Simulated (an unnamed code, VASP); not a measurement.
**BN in VASP and in the unnamed code**

INCAR

```
ALGO = Normal ; EDIFF = 1E-6
EDIFFG = -0.04 ; ENCUT = 600
GGA = PE ; IBRION = 2
ISIF = 3 ; ISMEAR = 0
LASPH = True ; LCHARG = False
LREAL = False ; LWAVE = False
NELM = 80 ; NSW = 90
PREC = Accurate ; SIGMA = 0.1
```

File KPOINTS:

```
k-points
0
Gamma
  10 10 10
```

Contents of POSCAR:

```
BN
1.0
   -1.2304489100      1.2304489100      4.2623999400
    1.2304489100     -1.2304489100      4.2623999400
    1.2304489100      1.2304489100     -4.2623999400
B N
2 2
Direct
    0.8333333400      0.8333333400      0.0000000000
    0.5833333400      0.0833333400      0.5000000000
    0.6666666600      0.6666666600      0.0000000000
    0.4166666600      0.9166666600      0.5000000000
```

Input for the unnamed code:

```yaml
crystal:
  lattice:
    - [-1.23044891, 1.23044891, 4.26239994]
    - [1.23044891, -1.23044891, 4.26239994]
    - [1.23044891, 1.23044891, -4.26239994]
  atoms:
    - { symbol: B, position: [0.83333334, 0.83333334, 0.0] }
    - { symbol: B, position: [0.58333334, 0.08333334, 0.5] }
    - { symbol: "N", position: [0.66666666, 0.66666666, 0.0] }
    - { symbol: "N", position: [0.41666666, 0.91666666, 0.5] }
basis:
  ecutwfc: 420
kpoints:
  mp_grid: { grid: [10, 10, 10] }
hamiltonian:
  xc: pbe
scf:
  occupations: { method: gaussian, width: 0.1 }
  lower_state_search: "off"
output:
  forces: true
  stress: true
  eigenvalues: true
relax:
  adjacent_minimum: "off"
  f_tol: 0.04
  max_steps: 70
  cell: { stress_tol: 0.4 }
```

Alike in both runs: task relaxation of cell and atoms; functional PBE; k mesh 10 × 10 × 10; occupations gaussian, width 0.1 eV; no spin polarisation.

|  | VASP | unnamed code |
| --- | --- | --- |
| version | VASP 6.6.1 | unnamed code |
| potentials or method | VASP PAW PBE potentials, release 64 (B, N), cutoff 600 eV | scalar-relativistic, plane waves, PAW |
| valence electrons in the cell | 16 | 16 |

|  | VASP | unnamed code | unnamed code less VASP |
| --- | --- | --- | --- |
| gap on the k mesh at the Fermi level, each at its own relaxed structure (eV) | none | none | - |
| relaxed volume (Å³/atom) | 7.43 | 7.43 | -0.003 |
| relaxed cell length with the largest relative difference (Å) | 4.725 | 4.724 | -0.0015 |

A gap of «none» marks a metal or a gap that the smearing closes.

The k mesh is coarse, so the values compare programs but aren't converged. Noted on VASP's run: the volume moved by over 15 %.

How long it took:

- unnamed code: 86 s of wall time on 1 thread of an Intel Xeon at 2.5 GHz (Skylake/Cascade Lake), started by `dft run input.yaml --threads 1 --pin off --max-ram 2560MiB --backend cpu --events-out ev --progress --plain --runs-dir out`.

Each run was timed once on a host shared with other jobs, which can slow it. The unnamed code's time covers its whole relaxation, of 9 steps. The unnamed code was a development build.
